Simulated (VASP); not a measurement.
**Zn7CdSi8P16: single point with HSE06**

Crystal: Zn7CdSi8P16.

```
Zn Cd Si P
1.0
    10.77253   -0.00005   -0.00002
    -0.00005   10.77696   -0.00002
    -0.00002   -0.00002   10.46182
Zn Cd Si P
14 2 16 32
Direct
  0.99969 0.00026 0.99956
  0.99927 0.49972 0.00026
  0.49755 0.99865 0.99882
  0.50016 0.50167 0.99869
  0.99851 0.24780 0.24863
  0.00013 0.74965 0.25003
  0.49992 0.74920 0.24993
  0.25156 0.99800 0.75185
  0.24860 0.50115 0.75266
  0.74977 0.99977 0.75095
  0.75049 0.49883 0.75088
  0.24961 0.74998 0.50072
  0.75139 0.24846 0.50229
  0.74923 0.75078 0.50082
  0.50288 0.25221 0.25036
  0.24903 0.25359 0.50327
  0.99789 0.99772 0.49989
  0.99810 0.50290 0.49903
  0.50205 0.99562 0.50024
  0.50353 0.50545 0.50191
  0.24781 0.99569 0.24837
  0.24727 0.50477 0.24749
  0.75263 0.99772 0.24859
  0.75267 0.50339 0.24996
  0.24828 0.25026 0.99821
  0.25004 0.75044 0.99831
  0.75212 0.24990 0.99951
  0.75050 0.75015 0.99931
  0.99835 0.24994 0.74977
  0.99991 0.75024 0.74945
  0.50267 0.25060 0.75113
  0.50065 0.75047 0.75083
  0.13265 0.12427 0.12471
  0.13082 0.62776 0.12266
  0.63896 0.11725 0.11742
  0.63277 0.62504 0.12425
  0.11044 0.11699 0.63153
  0.11709 0.62451 0.62499
  0.61692 0.12373 0.62431
  0.61972 0.62736 0.62729
  0.35995 0.38147 0.11840
  0.36668 0.87292 0.12384
  0.86716 0.37454 0.12535
  0.86932 0.87289 0.12401
  0.37357 0.10372 0.37490
  0.37435 0.61762 0.37494
  0.87430 0.11640 0.37474
  0.87439 0.62136 0.37523
  0.11705 0.38955 0.36695
  0.12311 0.88038 0.37522
  0.63366 0.39094 0.38300
  0.62656 0.88068 0.37345
  0.12284 0.36660 0.87368
  0.12436 0.86725 0.87456
  0.62572 0.36684 0.87678
  0.62433 0.86745 0.87526
  0.39108 0.38385 0.63270
  0.38323 0.87345 0.62567
  0.88282 0.37515 0.62425
  0.88058 0.87373 0.62526
  0.37485 0.13354 0.87429
  0.37488 0.63329 0.87450
  0.87485 0.13312 0.87460
  0.87501 0.63228 0.87448
```

```json
{
 "Program": "VASP 6.6.1",
 "Task": "single point",
 "Functional": "HSE06",
 "Potentials or basis": "VASP PAW PBE potentials, release 64 (Zn, Cd, Si, P)",
 "Cutoff": "400 eV",
 "k mesh": "1 × 1 × 1, shifted",
 "Occupations": "fermi-dirac, width 0.05 eV",
 "Spin": "no spin polarisation",
 "Dipole correction": "no",
 "Grid for exact exchange (PRECFOCK)": "Fast",
 "Further INCAR settings": "LREAL = Auto; ALGO = Normal; EDIFF = 1e-06; NBANDS = 246; ISYM = -1",
 "Share of exact exchange": "0.25",
 "Screening parameter": "0.2079 1/Å"
}
```

```json
{
  "Pressure": "1.2 GPa",
  "Largest force": "0.369 eV/Å",
  "Band gap on the k mesh": "2.62 eV"
}
```

Forces in eV/Å, atoms in the order of the input:
```
Zn  -0.002 -0.007 -0.013
Zn   0.000 -0.008 -0.006
Zn  -0.003 -0.002 -0.006
Zn   0.001 -0.013 -0.009
Zn  -0.009 -0.008 -0.005
Zn  -0.006 -0.002 -0.012
Zn  -0.007  0.002 -0.012
Zn  -0.004  0.002 -0.022
Zn  -0.013 -0.002 -0.009
Zn  -0.005  0.001 -0.006
Zn  -0.010 -0.004 -0.014
Zn   0.002 -0.006 -0.007
Zn  -0.003 -0.015 -0.013
Zn  -0.001 -0.010 -0.011
Cd  -0.019 -0.003 -0.010
Cd  -0.005 -0.002 -0.015
Si  -0.032 -0.018  0.006
Si  -0.023 -0.012 -0.019
Si  -0.049 -0.020 -0.020
Si  -0.011 -0.021  0.006
Si   0.000 -0.031  0.003
Si  -0.030 -0.039 -0.020
Si  -0.016 -0.028 -0.019
Si  -0.021 -0.023  0.007
Si  -0.032 -0.001 -0.008
Si  -0.035 -0.019 -0.003
Si  -0.032 -0.031 -0.014
Si  -0.025 -0.017 -0.006
Si  -0.019 -0.043  0.000
Si  -0.020 -0.029 -0.003
Si  -0.016 -0.015  0.001
Si  -0.014 -0.025 -0.008
P    0.358  0.002  0.004
P    0.368  0.010 -0.001
P    0.344  0.048  0.040
P    0.364  0.010  0.007
P   -0.316  0.056 -0.015
P   -0.343  0.024  0.009
P   -0.336  0.025  0.014
P   -0.353  0.032  0.013
P   -0.312  0.002  0.042
P   -0.348  0.021  0.013
P   -0.337  0.029  0.011
P   -0.342  0.024  0.013
P    0.038 -0.284  0.016
P    0.025 -0.326  0.015
P    0.024 -0.346  0.010
P    0.024 -0.345  0.008
P    0.043  0.344  0.041
P    0.010  0.362  0.004
P   -0.031  0.334 -0.033
P    0.010  0.356  0.005
P    0.027 -0.347  0.010
P    0.026 -0.345  0.015
P    0.035 -0.350  0.012
P    0.023 -0.345  0.013
P    0.328 -0.031 -0.036
P    0.369  0.004  0.005
P    0.360  0.007  0.010
P    0.368  0.010  0.005
P    0.010  0.366  0.004
P    0.008  0.368  0.008
P    0.007  0.368  0.001
P    0.007  0.363  0.006
```

Stress tensor (GPa, compression positive):
```
 1.26 -0.54 -0.54
-0.54  1.26 -0.56
-0.54 -0.56  1.00
```

Levels at points of the mesh, in eV from the valence-band top:
```csv
k point,band 206,band 207,band 208,band 209,band 210,band 211
"(0.25, 0.25, 0.25)",-0.25,-0.15,0.00,2.62,2.67,2.68
```

Run time: 15 min on 4 MPI ranks on Intel(R) Xeon(R) Platinum 8259CL CPU @ 2.50GHz (Skylake/Cascade Lake), with other jobs on the host, peak memory 0.75 GiB a rank.

Caveat: the PAW data sets were made with another functional, which shifts forces and pressure a little; a shifted mesh leaves out Γ, where band edges can lie. A k mesh can miss the band edges.
